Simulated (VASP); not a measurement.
# BN (P6_3mc) in VASP: notebook

Runs on BN. Level: PBE. Tasks: single point.

All numbers are computed with VASP 6.6.1; they aren't measurements. Logs are shortened: lines on timing, memory, paths and dates and some standing lists are left out, and cuts for length are marked.

### 1 The cell of the first run

Symmetry: P6_3mc, No. 186, hexagonal system. Conventional cell: a = 2.554 Å, b = 2.554 Å, c = 4.224 Å, α = 90.00°, β = 90.00°, γ = 120.00°. B (site symmetry 3m) has 4 N at 1.49 to 1.90 Å within 2.0 Å. Within 2.0 Å of N (site symmetry 3m) lie 4 B at 1.49 to 1.90 Å.

### 2 Single point, PBE (atoms moved along the polar distortion)

INCAR reads:

```
SYSTEM = BN
ALGO     = Normal         ! electronic algorithm
EDIFF    = 1E-6           ! SCF threshold, eV
ENCUT    = 600            ! plane-wave cutoff, eV
GGA      = PE             ! functional
GGA_COMPAT= .FALSE.      
ISIF     = 2              ! what is computed and relaxed
ISMEAR   = 0              ! smearing method
LASPH    = .TRUE.         ! aspherical terms in the spheres
LCHARG   = .FALSE.        ! write CHGCAR
LREAL    = .FALSE.        ! projectors in reciprocal space
LWAVE    = .FALSE.        ! write WAVECAR
NBANDS   = 16             ! bands
NELM     = 120            ! most SCF steps
PREC     = Accurate       ! precision mode
SIGMA    = 0.01           ! smearing width, eV
```

KPOINTS reads:

```
k-points
0
G
  12 12 6
  0 0 0
```

POSCAR reads:

```
BN
1.0
    2.5540675913      0.0000000000      0.0000000000
   -1.2770337957      2.2118874171      0.0000000000
    0.0000000000      0.0000000000      4.2238942781
B N
2 2
Direct
    0.3333333333      0.6666666667     -0.0379258318
    0.6666666667      0.3333333333      0.4620741682
    0.3333333333      0.6666666667      0.4119258318
    0.6666666667      0.3333333333      0.9119258318
```

Potentials or basis: VASP PAW PBE potentials, release 64 (B, N).

Started as:

```
$ cat potpaw_PBE.64/B/POTCAR potpaw_PBE.64/N/POTCAR > POTCAR
$ mpirun -np 1 vasp_std > vasp.out
```

OUTCAR:

```text
SYSTEM = BN
   EDIFF = 1E-6
   ENCUT = 600
   GGA = PE
   ISIF = 2
   ISMEAR = 0
   LASPH = .TRUE.
   LREAL = .FALSE.
   NELM = 120
   PREC = Accurate

 ion  position               nearest neighbor table
   1  0.333  0.667  0.962-   4 1.49   4 1.49   4 1.49   3 1.90
   2  0.667  0.333  0.462-   3 1.49   3 1.49   3 1.49   4 1.90
   3  0.333  0.667  0.412-   2 1.49   2 1.49   2 1.49   1 1.90
   4  0.667  0.333  0.912-   1 1.49   1 1.49   1 1.49   2 1.90

  LATTYP: Found a hexagonal cell.
 ALAT       =     2.5540675913
 C/A-ratio  =     1.6537911105

  Lattice vectors:

 A1 = (   2.5540675913,   0.0000000000,   0.0000000000)
 A2 = (  -1.2770337957,   2.2118874171,   0.0000000000)
 A3 = (   0.0000000000,   0.0000000000,   4.2238942781)

Analysis of symmetry for initial positions (statically):
=====================================================================
 Subroutine PRICEL returns:
 Original cell was already a primitive cell.

 Routine SETGRP: Setting up the symmetry group for a
 hexagonal supercell.

 Subroutine GETGRP returns: Found 12 space group operations
 (whereof  6 operations were pure point group operations)
 out of a pool of 24 trial point group operations.

The static configuration has the point symmetry C_3v.
 The point group associated with its full space group is C_6v.

Analysis of symmetry for dynamics (positions and initial velocities):
=====================================================================
 Subroutine PRICEL returns:
 Original cell was already a primitive cell.

 Routine SETGRP: Setting up the symmetry group for a
 hexagonal supercell.

 Subroutine GETGRP returns: Found 12 space group operations
 (whereof  6 operations were pure point group operations)
 out of a pool of 24 trial point group operations.

The dynamic configuration has the point symmetry C_3v.
 The point group associated with its full space group is C_6v.

 Subroutine INISYM returns: Found 12 space group operations
 (whereof  6 operations are pure point group operations),
 and found     1 'primitive' translations

----------------------------------------------------------------------------------------

                                     Primitive cell

  volume of cell :      23.8621

  direct lattice vectors                    reciprocal lattice vectors
     2.554067591  0.000000000  0.000000000     0.391532316  0.226051288  0.000000000
    -1.277033796  2.211887417  0.000000000     0.000000000  0.452102576  0.000000000
     0.000000000  0.000000000  4.223894278     0.000000000  0.000000000  0.236748350

  length of vectors
     2.554067591  2.554067591  4.223894278     0.452102576  0.452102576  0.236748350

  position of ions in fractional coordinates (direct lattice)
     0.333333333  0.666666667  0.962074168
     0.666666667  0.333333333  0.462074168
     0.333333333  0.666666667  0.411925832
     0.666666667  0.333333333  0.911925832

  ion indices of the primitive-cell ions
   primitive index   ion index
                 1           1
                 2           2
                 3           3
                 4           4

----------------------------------------------------------------------------------------

 KPOINTS: k-points

Automatic generation of k-mesh.
 Grid dimensions read from file:
 generate k-points for:   12   12    6

 Generating k-lattice:

  Cartesian coordinates                     Fractional coordinates (reciprocal lattice)
     0.032627693  0.018837607  0.000000000     0.083333333  0.000000000  0.000000000
     0.000000000  0.037675215  0.000000000     0.000000000  0.083333333  0.000000000
     0.000000000  0.000000000  0.039458058     0.000000000  0.000000000  0.166666667

  Length of vectors
     0.037675215  0.037675215  0.039458058

  Shift w.r.t. Gamma in fractional coordinates (k-lattice)
     0.000000000  0.000000000  0.000000000

 Subroutine IBZKPT returns following result:
 ===========================================

 Found     76 irreducible k-points:

 Following reciprocal coordinates:
            Coordinates               Weight
  0.000000  0.000000  0.000000      1.000000
  0.083333  0.000000  0.000000      6.000000
  0.166667  0.000000  0.000000      6.000000
  0.250000  0.000000  0.000000      6.000000
  0.333333  0.000000  0.000000      6.000000
  0.416667  0.000000  0.000000      6.000000
[... 16 lines left out ...]
  0.250000  0.000000  0.166667     12.000000
  0.333333  0.000000  0.166667     12.000000
 [... further k-points ...]
   k-points           NKPTS =     76   k-points in BZ     NKDIM =     76   number of bands    NBANDS=     16
   number of dos      NEDOS =    301   number of ions     NIONS =      4
   total plane-waves  NPLWV =  14400
   dimension x,y,z NGX =    20 NGY =   20 NGZ =   36
   dimension x,y,z NGXF=    40 NGYF=   40 NGZF=   72
   ions per type =               2   2
   NGX,Y,Z   is equivalent  to a cutoff of  13.02, 13.02, 14.17 a.u.
   NGXF,Y,Z  is equivalent  to a cutoff of  26.04, 26.04, 28.34 a.u.
 SYSTEM =  BN
   PREC   = accura    normal or accurate (medium, high low for compatibility)
   ISTART =      0    job   : 0-new  1-cont  2-samecut
   ICHARG =      2    charge: 1-file 2-atom 10-const
   ISPIN  =      1    spin polarized calculation?
   LNONCOLLINEAR =      F non collinear calculations
   LSORBIT =      F    spin-orbit coupling
   LASPH  =      T    aspherical Exc in radial PAW
   ENCUT  =  600.0 eV  44.10 Ry    6.64 a.u.   5.10  5.10  8.44*2*pi/ulx,y,z
   NELM   =    120;   NELMIN=  2; NELMDL= -5     # of ELM steps
   EDIFF  = 0.1E-05   stopping-criterion for ELM
   LREAL  =      F    real-space projection
   EDIFFG = 0.1E-04   stopping-criterion for IOM
   NSW    =      0    number of steps for IOM
   IBRION =     -1    ionic relax: 0-MD 1-quasi-New 2-CG
   NFREE  =      0    steps in history (QN), initial steepest desc. (CG)
   ISIF   =      2    stress and relaxation
   ISYM   =      2    0-nonsym 1-usesym 2-fastsym
   POTIM  = 0.5000    time-step for ionic-motion
   TEBEG  =    0.0;   TEEND  =   0.0 temperature during run
   PSTRESS=    0.0 pullay stress
   NELECT =      16.0000    total number of electrons
   NUPDOWN=      -1.0000    fix difference up-down
   EMIN   =  10.00;   EMAX   =-10.00  energy-range for DOS
   EFERMI =   0.00;   METHOD = LEGACY
   ISMEAR =     0;   SIGMA  =   0.01  broadening in eV -4-tet -1-fermi 0-gaus
   EFERMI_NEDOS =   21; number of points for ismear=-14 and -15
   IALGO  =     38    algorithm
   IMIX   =      4    mixing-type and parameters
     AMIX     =   0.40;   BMIX     =  1.00
     AMIX_MAG =   1.60;   BMIX_MAG =  1.00
  volume/ion in A,a.u.               =       5.97        40.26
  Fermi-wavevector in a.u.,A,eV,Ry     =   1.432887  2.707764 27.935017  2.053166
  Thomas-Fermi vector in A             =   2.552466
   LORBIT       =      0    0 simple, 1 ext, 2 COOP (PROOUT), +10 PAW based schemes
   GGA     = PE    functional components
   LHFCALC =     F    Hartree Fock is set to
   AEXX    =    0.0000 exact exchange contribution
   IVDW    =     0    specifies the selected vdW correction
   LEPSILON=     F    determine dielectric tensor
   LRPA    =     F    only Hartree local field effects (RPA)
 non-spin polarized calculation
 Gauss-broadening in eV      SIGMA  =   0.01
  energy-cutoff  :      600.00
  volume of cell :       23.86
 maximum number of plane-waves:       807
   NGX = 11   NGY = 11   NGZ = 17

 number of electron      16.0000001 magnetization

 Free energy of the ion-electron system (eV)
  ---------------------------------------------------
  ext. energy  EPLUGINS =         0.00000000
  ---------------------------------------------------
  free energy    TOTEN  =       -33.60425121 eV

  energy without entropy =      -33.60425121  energy(sigma->0) =      -33.60425121

 E-fermi :   8.7759     XC(G=0): -12.7414

 val. band max:        8.7294539734   @ k =   0.0000   0.0000   0.0000
 cond. band min:      12.5120970212   @ k =   0.5000   0.0000   0.3333
 fundamental gap:      3.7826430478
 Fermi energy:         8.7758945152

 k-point     1 :       0.0000    0.0000    0.0000
  band No.  band energies     occupation
      1     -12.9213      2.00000
      2      -8.8015      2.00000
      3      -2.7953      2.00000
      4       4.5859      2.00000
      5       4.5859      2.00000
      6       6.1034      2.00000
[... 8 lines left out ...]
     15      18.7090      0.00000
     16      22.2864      0.00000

 k-point     2 :       0.0833    0.0000    0.0000
  band No.  band energies     occupation
      1     -12.7756      2.00000
      2      -8.6978      2.00000
      3      -2.6246      2.00000
      4       3.9556      2.00000
      5       4.3032      2.00000
      6       5.5964      2.00000
[... 8 lines left out ...]
     15      19.2288      0.00000
     16      22.0386      0.00000

 k-point     3 :       0.1667    0.0000    0.0000
  band No.  band energies     occupation
      1     -12.3429      2.00000
      2      -8.4017      2.00000
      3      -2.1185      2.00000
      4       2.4180      2.00000
      5       3.6338      2.00000
      6       4.3167      2.00000
[... 8 lines left out ...]
     15      20.6263      0.00000
     16      21.3415      0.00000

 k-point     4 :       0.2500    0.0000    0.0000
  band No.  band energies     occupation
      1     -11.6405      2.00000
      2      -7.9713      2.00000
      3      -1.2995      2.00000
      4       0.5729      2.00000
      5       2.6856      2.00000
      6       2.8794      2.00000
[... 8 lines left out ...]
     15      21.5320      0.00000
     16      22.5480      0.00000
[... 324 lines left out ...]
 k-point    22 :       0.1667    0.0000    0.1667
  band No.  band energies     occupation
      1     -12.1787      2.00000
      2      -8.8995      2.00000
      3      -1.3326      2.00000
      4       2.5562      2.00000
      5       3.7358      2.00000
      6       4.0994      2.00000
[... 8 lines left out ...]
     15      20.4172      0.00000
     16      21.4301      0.00000

 k-point    23 :       0.2500    0.0000    0.1667
  band No.  band energies     occupation
      1     -11.4820      2.00000
      2      -8.4067      2.00000
      3      -0.7467      2.00000
      4       0.8843      2.00000
      5       2.4175      2.00000
      6       2.9876      2.00000
[... 8 lines left out ...]
     15      21.8845      0.00000
     16      22.3476      0.00000

 k-point    24 :       0.3333    0.0000    0.1667
  band No.  band energies     occupation
      1     -10.5615      2.00000
      2      -7.8870      2.00000
      3      -1.3395      2.00000
      4       0.6116      2.00000
      5       0.8831      2.00000
      6       2.3550      2.00000
[... 8 lines left out ...]
     15      22.9903      0.00000
     16      24.3806      0.00000

 [... further k-points ...]
[... 5 lines left out ...]
  --------------------------------------------------------------------------------------
  -------------------------------------------------------------------------------------
  Total        0.7017586      0.7017586      6.7799120     -0.0000000      0.0000000      0.0000000
  in kB       47.1183289     47.1183289    455.2250921     -0.0000000      0.0000000      0.0000000
  external PRESSURE =     183.1539166 kB  Pullay stress =       0.0000000 kB

 VOLUME and BASIS-vectors are now :
 -----------------------------------------------------------------------------
  energy-cutoff  :      600.00
  volume of cell :       23.86
      direct lattice vectors                 reciprocal lattice vectors
     2.554067591  0.000000000  0.000000000     0.391532316  0.226051288  0.000000000
    -1.277033796  2.211887417  0.000000000     0.000000000  0.452102576  0.000000000
     0.000000000  0.000000000  4.223894278     0.000000000  0.000000000  0.236748350

 POSITION                                       TOTAL-FORCE (eV/Angst)
 -----------------------------------------------------------------------------------
     -0.00000      1.47459      4.06370         0.000000     -0.000000      2.344557
      1.27703      0.73730      1.95175        -0.000000      0.000000      2.344557
     -0.00000      1.47459      1.73993         0.000000      0.000000     -2.344557
      1.27703      0.73730      3.85188        -0.000000     -0.000000     -2.344557
 -----------------------------------------------------------------------------------
    total drift:                               -0.000000      0.000000     -0.000227

  FREE ENERGIE OF THE ION-ELECTRON SYSTEM (eV)
  ---------------------------------------------------
  free  energy   TOTEN  =       -33.6042512083 eV

  energy  without entropy=      -33.6042512083  energy(sigma->0) =      -33.60425121
```

It took 23 s on 1 thread of Intel Xeon 8481C, shared host; peak memory 0.15 GiB.

What came out:

* Free energy: -33.6043 eV
* Pressure: 18.3 GPa
* Largest force: 2.345 eV/Å
* Band gap on the k mesh: 3.78 eV (least direct gap 6.23 eV)

Forces on the atoms (eV/Å):
```
B    0.000  0.000  2.345
B    0.000  0.000  2.345
N    0.000  0.000 -2.345
N    0.000  0.000 -2.345
```

Levels at points of the mesh, in eV from the valence-band top:
| k point | band 5 | band 6 | band 7 | band 8 | band 9 | band 10 | band 11 | band 12 |
| --- | --- | --- | --- | --- | --- | --- | --- | --- |
| (0.00, 0.00, 0.00) | -4.14 | -2.63 | -2.63 | 0.00 | 7.16 | 7.57 | 7.57 | 8.12 |
| (0.50, 0.00, 0.00) | -7.05 | -7.04 | -5.01 | -3.70 | 5.26 | 5.94 | 9.27 | 9.70 |
| (0.00, 0.00, 0.50) | -3.43 | -3.43 | -3.43 | -3.43 | 8.06 | 8.06 | 8.57 | 8.57 |
| (0.50, 0.00, 0.50) | -6.12 | -6.12 | -3.07 | -3.07 | 4.01 | 4.01 | 7.44 | 7.44 |

Caveat: the cell differs from its parent crystal (atoms moved along the polar distortion); the stress differs along the axes, from 5 to 46 GPa; forces of over 1 eV/Å act on the atoms, so gaps and moduli don't describe the material at rest.

### 3 Single point, PBE (atoms moved along the polar distortion)

INCAR reads:

```
  PREC = Accurate
  ENCUT = 600
  EDIFF = 1E-6
  ISMEAR = 0
  SIGMA = 0.01
  LREAL = False
  LASPH = True
  NELM = 120
  ALGO = Normal
  ISIF = 2
  LWAVE = False
  LCHARG = False
  GGA = PE
  NBANDS = 16
  GGA_COMPAT = False
```

KPOINTS reads:

```
Automatic mesh
0
Gamma
  12 12 6
```

POSCAR reads:

```
BN
1.0
    2.5540675913      0.0000000000      0.0000000000
   -1.2770337957      2.2118874171      0.0000000000
    0.0000000000      0.0000000000      4.2238942781
B N
2 2
Direct
    0.3333333333      0.6666666667     -0.0473286449
    0.6666666667      0.3333333333      0.4526713551
    0.3333333333      0.6666666667      0.4213286449
    0.6666666667      0.3333333333      0.9213286449
```

Potentials or basis: VASP PAW PBE potentials, release 64 (B, N).

Started as:

```
$ cat potpaw_PBE.64/B/POTCAR potpaw_PBE.64/N/POTCAR > POTCAR
$ mpirun -np 1 vasp_std > vasp.out
```

Run time: 34 s. Hardware: 1 thread of Intel Xeon (Emerald Rapids), shared host; peak memory 0.15 GiB.

It converged, with:

* Free energy: -33.2780 eV
* Pressure: 23.0 GPa
* Largest force: 1.703 eV/Å
* Band gap on the k mesh: 3.40 eV (least direct gap 5.49 eV)

Forces on the atoms (eV/Å):
```
B    0.000  0.000  1.703
B    0.000  0.000  1.703
N    0.000  0.000 -1.703
N    0.000  0.000 -1.703
```

Stress tensor (GPa, compression positive):
```
 4.19  0.00  0.00
 0.00  4.19  0.00
 0.00  0.00 60.54
```

Levels at points of the mesh, in eV from the valence-band top:
```tsv
k point	band 4	band 5	band 6	band 7	band 8	band 9	band 10	band 11	band 12	band 13
(0.00, 0.00, 0.00)	-4.24	-4.24	-2.79	-2.79	-0.02	7.63	7.63	7.86	8.17	9.52
(0.50, 0.00, 0.00)	-9.95	-7.15	-6.89	-5.20	-3.41	5.28	5.68	9.20	9.27	13.22
(0.00, 0.00, 0.50)	-6.03	-3.55	-3.55	-3.55	-3.55	8.16	8.16	8.58	8.58	8.58
(0.50, 0.00, 0.50)	-11.53	-6.26	-6.26	-2.73	-2.73	3.68	3.68	7.34	7.34	15.68
```

Caveat: the cell differs from its parent crystal (atoms moved along the polar distortion); the stress differs along the axes, from 4 to 61 GPa; forces of over 1 eV/Å act on the atoms, so gaps and moduli don't describe the material at rest. A k mesh can miss the band edges.

[end of part 1 of 2]
